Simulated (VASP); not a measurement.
# V (P-1) in VASP: single point with PBEsol+D3(BJ)

Aim: the single point of V with PBEsol+D3(BJ).

All numbers are computed with VASP 6.6.1; they aren't measurements. Logs are shortened: lines on timing, memory, paths and dates and some standing lists are left out, and cuts for length are marked.

### Step 1. The cell of the first run

The typed cell holds 2 atoms: a = 2.609 Å, b = 2.609 Å, c = 4.731 Å, α = 90.00°, β = 90.00°, γ = 120.00°.

### Step 2. Single point, PBEsol+D3(BJ), collinear spin, antiferromagnetic start

File INCAR:

```
SYSTEM = V
ALGO = Normal
EDIFF = 1E-6
ENCUT = 500
GGA = PS
GGA_COMPAT = .FALSE.
ISIF = 2
ISMEAR = -1
ISPIN = 2
IVDW = 12
LASPH = .TRUE.
LCHARG = .FALSE.
LMAXMIX = 4
LORBIT = 11
LREAL = .FALSE.
LWAVE = .FALSE.
MAGMOM = 1 -1
NBANDS = 24
NELM = 200
PREC = Accurate
SIGMA = 0.1
```

File KPOINTS:

```
k-points
0
G
  9 9 4
  0 0 0
```

File POSCAR:

```
V
1.0
    2.6086232692      0.0000000000      0.0000000000
   -1.3043166429      2.2591327191      0.0000000000
    0.0000000000      0.0000000000      4.7311991493
V
2
Direct
    0.6511700000      0.3165400000      0.7467800000
    0.3117500000      0.6700000000      0.2542700000
```

Potentials or basis: VASP PAW PBE potentials, release 64 (V_sv).

On the command line:

```bash
cat potpaw_PBE.64/V_sv/POTCAR > POTCAR
mpirun -np 1 vasp_std > vasp.out
```

OUTCAR:

```text
SYSTEM = V
   EDIFF = 1E-6
   ENCUT = 500
   GGA = PS
   ISIF = 2
   ISMEAR = -1
   ISPIN = 2
   IVDW = 12
   LASPH = .TRUE.
   LORBIT = 11
   LREAL = .FALSE.
   NELM = 200
   PREC = Accurate
 IVDW          = 12

 ion  position               nearest neighbor table
   1  0.651  0.317  0.747-   2 2.75   2 2.77   2 2.81   2 2.81   2 2.83   2 2.87
   2  0.312  0.670  0.254-   1 2.75   1 2.77   1 2.81   1 2.81   1 2.83   1 2.87

  LATTYP: Found a hexagonal cell.
 ALAT       =     2.6086232692
 C/A-ratio  =     1.8136766643

  Lattice vectors:

 A1 = (   2.6086232692,   0.0000000000,   0.0000000000)
 A2 = (  -1.3043166429,   2.2591327191,   0.0000000000)
 A3 = (   0.0000000000,   0.0000000000,   4.7311991493)

Analysis of symmetry for initial positions (statically):
=====================================================================
 Subroutine PRICEL returns:
 Original cell was already a primitive cell.

 Routine SETGRP: Setting up the symmetry group for a
 hexagonal supercell.

 Subroutine GETGRP returns: Found  2 space group operations
 (whereof  1 operations were pure point group operations)
 out of a pool of 24 trial point group operations.

The static configuration has the point symmetry C_1 .
 The point group associated with its full space group is S_2 .

Analysis of symmetry for dynamics (positions and initial velocities):
=====================================================================
 Subroutine PRICEL returns:
 Original cell was already a primitive cell.

 Routine SETGRP: Setting up the symmetry group for a
 hexagonal supercell.

 Subroutine GETGRP returns: Found  2 space group operations
 (whereof  1 operations were pure point group operations)
 out of a pool of 24 trial point group operations.

The dynamic configuration has the point symmetry C_1 .
 The point group associated with its full space group is S_2 .

Analysis of structural, dynamic, and magnetic symmetry:
=====================================================================
 Subroutine PRICEL returns:
 Original cell was already a primitive cell.

 Routine SETGRP: Setting up the symmetry group for a
 hexagonal supercell.

 Subroutine GETGRP returns: Found  2 space group operations
 (whereof  1 operations were pure point group operations)
 out of a pool of 24 trial point group operations.

The overall configuration has the point symmetry C_1 .
 The point group associated with its full space group is S_2 .

 Subroutine INISYM returns: Found  2 space group operations
 (whereof  1 operations are pure point group operations),
 and found     1 'primitive' translations

----------------------------------------------------------------------------------------

                                     Primitive cell

  volume of cell :      27.8820

  direct lattice vectors                    reciprocal lattice vectors
     2.608623269  0.000000000  0.000000000     0.383343970  0.221324722  0.000000000
    -1.304316643  2.259132719  0.000000000     0.000000000  0.442647743  0.000000000
     0.000000000  0.000000000  4.731199149     0.000000000  0.000000000  0.211362906

  length of vectors
     2.608623269  2.608624647  4.731199149     0.442647977  0.442647743  0.211362906

  position of ions in fractional coordinates (direct lattice)
     0.651170000  0.316540000  0.746780000
     0.311750000  0.670000000  0.254270000

  ion indices of the primitive-cell ions
   primitive index   ion index
                 1           1
                 2           2

----------------------------------------------------------------------------------------

 KPOINTS: k-points

Automatic generation of k-mesh.
 Grid dimensions read from file:
 generate k-points for:    9    9    4

 Generating k-lattice:

  Cartesian coordinates                     Fractional coordinates (reciprocal lattice)
     0.042593774  0.024591636  0.000000000     0.111111111 -0.000000000  0.000000000
     0.000000000  0.049183083  0.000000000     0.000000000  0.111111111  0.000000000
     0.000000000  0.000000000  0.052840726     0.000000000  0.000000000  0.250000000

  Length of vectors
     0.049183109  0.049183083  0.052840726

  Shift w.r.t. Gamma in fractional coordinates (k-lattice)
     0.000000000  0.000000000  0.000000000

 Subroutine IBZKPT returns following result:
 ===========================================

 Found    163 irreducible k-points:

 Following reciprocal coordinates:
            Coordinates               Weight
  0.000000  0.000000  0.000000      1.000000
  0.111111  0.000000  0.000000      2.000000
  0.000000  0.111111  0.000000      2.000000
 -0.111111  0.111111  0.000000      2.000000
  0.222222  0.000000  0.000000      2.000000
  0.000000  0.222222  0.000000      2.000000
[... 16 lines left out ...]
  0.333333  0.111111  0.000000      2.000000
 -0.111111  0.444444  0.000000      2.000000
 [... further k-points ...]
   k-points           NKPTS =    163   k-points in BZ     NKDIM =    163   number of bands    NBANDS=     24
   number of dos      NEDOS =    301   number of ions     NIONS =      2
   total plane-waves  NPLWV =  14400
   dimension x,y,z NGX =    20 NGY =   20 NGZ =   36
   dimension x,y,z NGXF=    40 NGYF=   40 NGZF=   72
   ions per type =               2
   NGX,Y,Z   is equivalent  to a cutoff of  12.75, 12.75, 12.65 a.u.
   NGXF,Y,Z  is equivalent  to a cutoff of  25.49, 25.49, 25.30 a.u.
 SYSTEM =  V
   PREC   = accura    normal or accurate (medium, high low for compatibility)
   ISTART =      0    job   : 0-new  1-cont  2-samecut
   ICHARG =      2    charge: 1-file 2-atom 10-const
   ISPIN  =      2    spin polarized calculation?
   LNONCOLLINEAR =      F non collinear calculations
   LSORBIT =      F    spin-orbit coupling
   LASPH  =      T    aspherical Exc in radial PAW
   ENCUT  =  500.0 eV  36.75 Ry    6.06 a.u.   4.76  4.76  8.63*2*pi/ulx,y,z
   NELM   =    200;   NELMIN=  2; NELMDL= -5     # of ELM steps
   EDIFF  = 0.1E-05   stopping-criterion for ELM
   LREAL  =      F    real-space projection
   EDIFFG = 0.1E-04   stopping-criterion for IOM
   NSW    =      0    number of steps for IOM
   IBRION =     -1    ionic relax: 0-MD 1-quasi-New 2-CG
   NFREE  =      0    steps in history (QN), initial steepest desc. (CG)
   ISIF   =      2    stress and relaxation
   ISYM   =      2    0-nonsym 1-usesym 2-fastsym
   POTIM  = 0.5000    time-step for ionic-motion
   TEBEG  =    0.0;   TEEND  =   0.0 temperature during run
   PSTRESS=    0.0 pullay stress
   NELECT =      26.0000    total number of electrons
   NUPDOWN=      -1.0000    fix difference up-down
   EMIN   =  10.00;   EMAX   =-10.00  energy-range for DOS
   EFERMI =   0.00;   METHOD = LEGACY
   ISMEAR =    -1;   SIGMA  =   0.10  broadening in eV -4-tet -1-fermi 0-gaus
   EFERMI_NEDOS =   21; number of points for ismear=-14 and -15
   IALGO  =     38    algorithm
   IMIX   =      4    mixing-type and parameters
     AMIX     =   0.40;   BMIX     =  1.00
     AMIX_MAG =   1.60;   BMIX_MAG =  1.00
  volume/ion in A,a.u.               =      13.94        94.08
  Fermi-wavevector in a.u.,A,eV,Ry     =   1.599403  3.022433 34.804915  2.558089
  Thomas-Fermi vector in A             =   2.696701
   LORBIT       =     11    0 simple, 1 ext, 2 COOP (PROOUT), +10 PAW based schemes
   GGA     = PS    functional components
   LHFCALC =     F    Hartree Fock is set to
   AEXX    =    0.0000 exact exchange contribution
   IVDW    =    12    specifies the selected vdW correction
   LEPSILON=     F    determine dielectric tensor
   LRPA    =     F    only Hartree local field effects (RPA)
 spin polarized calculation
  energy-cutoff  :      500.00
  volume of cell :       27.88
 maximum number of plane-waves:       726
   NGX =  9   NGY =  9   NGZ = 17

 number of electron      26.0000002 magnetization      -0.0000000

 number of electron      26.0000002 magnetization       0.0000000

 Free energy of the ion-electron system (eV)
  ---------------------------------------------------
  ext. energy  EPLUGINS =         0.00000000
  ---------------------------------------------------
  free energy    TOTEN  =       -18.76575223 eV

  energy without entropy =      -18.65306555  energy(sigma->0) =      -18.70940889

 E-fermi :   9.4794     XC(G=0): -12.8524

 val. band max:        9.4780858217   @ k =  -0.4444  -0.1111   0.2500
 cond. band min:       9.4795485290   @ k =   0.0000   0.3333   0.0000
 fundamental gap:      0.0014627073
 Fermi energy:         9.4794041171

 spin component 1

 k-point     1 :       0.0000    0.0000    0.0000
  band No.  band energies     occupation
      1     -54.3014      1.00000
      2     -54.1936      1.00000
      3     -28.5077      1.00000
      4     -27.8737      1.00000
      5     -27.7413      1.00000
      6     -27.7391      1.00000
[... 16 lines left out ...]
     23      27.6327      0.00000
     24      29.8135      0.00000
[... 598 lines left out ...]
      2     -54.0775      1.00000
      3     -28.4775      1.00000
      4     -28.4081      1.00000
      5     -28.1921      1.00000
      6     -27.9888      1.00000
[... 16 lines left out ...]
     23      23.3881      0.00000
     24      23.7774      0.00000

 [... further k-points ...]

 spin component 2

 k-point     1 :       0.0000    0.0000    0.0000
  band No.  band energies     occupation
      1     -54.3014      1.00000
      2     -54.1936      1.00000
      3     -28.5077      1.00000
      4     -27.8737      1.00000
      5     -27.7413      1.00000
      6     -27.7391      1.00000
[... 16 lines left out ...]
     23      27.6327      0.00000
     24      29.8135      0.00000
[... 598 lines left out ...]
      2     -54.0775      1.00000
      3     -28.4775      1.00000
      4     -28.4081      1.00000
      5     -28.1921      1.00000
      6     -27.9888      1.00000
[... 16 lines left out ...]
     23      23.3881      0.00000
     24      23.7774      0.00000

 [... further k-points ...]

------------------------ aborting loop because EDIFF is reached ----------------------------------------

 Edisp (eV)   -1.27627

 E8    (eV) :    -0.8825

  FORCE on cell =-STRESS in cart. coord.  units (eV):
  Direction    XX          YY          ZZ          XY          YZ          ZX
  --------------------------------------------------------------------------------------
  -------------------------------------------------------------------------------------
  Total      -2.71412    -2.36683    -2.65067     0.16935    -0.02445     0.02371
  in kB    -155.96091  -136.00455  -152.31492     9.73116    -1.40517     1.36235
  external pressure =     -148.09 kB  Pullay stress =        0.00 kB

 VOLUME and BASIS-vectors are now :
 -----------------------------------------------------------------------------
  energy-cutoff  :      500.00
  volume of cell :       27.88
      direct lattice vectors                 reciprocal lattice vectors
     2.608623269  0.000000000  0.000000000     0.383343970  0.221324722  0.000000000
    -1.304316643  2.259132719  0.000000000     0.000000000  0.442647743  0.000000000
     0.000000000  0.000000000  4.731199149     0.000000000  0.000000000  0.211362906

 POSITION                                       TOTAL-FORCE (eV/Angst)
 -----------------------------------------------------------------------------------
      1.28579      0.71511      3.53316         0.062608     -0.045399      0.320425
     -0.06065      1.51362      1.20300        -0.062608      0.045399     -0.320425
 -----------------------------------------------------------------------------------
    total drift:                               -0.000008      0.000049     -0.000003

  FREE ENERGIE OF THE ION-ELECTRON SYSTEM (eV)
  ---------------------------------------------------
  free  energy   TOTEN  =       -20.0420188065 eV

  energy  without entropy=      -19.9293321308  energy(sigma->0) =      -19.98567547

 total charge

# of ion       s       p       d       tot
------------------------------------------
    1        2.343   6.211   3.071  11.625
    2        2.343   6.211   3.071  11.625
--------------------------------------------------
tot          4.687  12.422   6.141  23.250

 magnetization (x)

# of ion       s       p       d       tot
------------------------------------------
    1        0.000   0.000   0.000   0.000
    2       -0.000  -0.000  -0.000  -0.000
--------------------------------------------------
tot          0.000   0.000   0.000   0.000
```

Wall time 3.3 min (1 thread of Oxide Virtual Turin-like, shared host); peak memory 0.22 GiB.

Results:

```
Free energy                                           : -20.0420 eV
Pressure                                              : -14.8 GPa
Largest force                                         : 0.330 eV/Å
Band gap on the k mesh                                : zero (filled and empty bands overlap)
Net moment                                            : 0.00 μB per cell
Valence electrons inside the program's atomic spheres : V 11.62
Dispersion energy per atom                            : -0.638 eV
```

Forces on the atoms (eV/Å):
```
V    0.063 -0.045  0.320
V   -0.063  0.045 -0.320
```

Stress tensor (GPa, compression positive):
```
-15.60   0.97   0.14
  0.97 -13.60  -0.14
  0.14  -0.14 -15.23
```

Levels at points of the mesh, in eV from the Fermi level:
Spin up:
| k point | band 11 | band 12 | band 13 | band 14 | band 15 | band 16 |
| --- | --- | --- | --- | --- | --- | --- |
| (0.00, 0.00, 0.00) | -0.58 | -0.21 | 0.31 | 0.36 | 0.62 | 0.67 |
| (0.00, 0.00, 0.50) | -1.09 | -0.91 | 0.35 | 0.37 | 0.37 | 0.39 |
Spin down:
| k point | band 10 | band 11 | band 12 | band 13 | band 14 | band 15 | band 16 | band 17 |
| --- | --- | --- | --- | --- | --- | --- | --- | --- |
| (0.00, 0.00, 0.00) | -3.42 | -0.58 | -0.21 | 0.31 | 0.36 | 0.62 | 0.67 | 1.74 |
| (0.00, 0.00, 0.50) | -5.05 | -1.09 | -0.91 | 0.35 | 0.37 | 0.37 | 0.39 | 2.42 |

Caveat: the cell stands under tension; the moments typed at the start vanished in this run; the PAW data sets were made with another functional, which shifts forces and pressure a little.
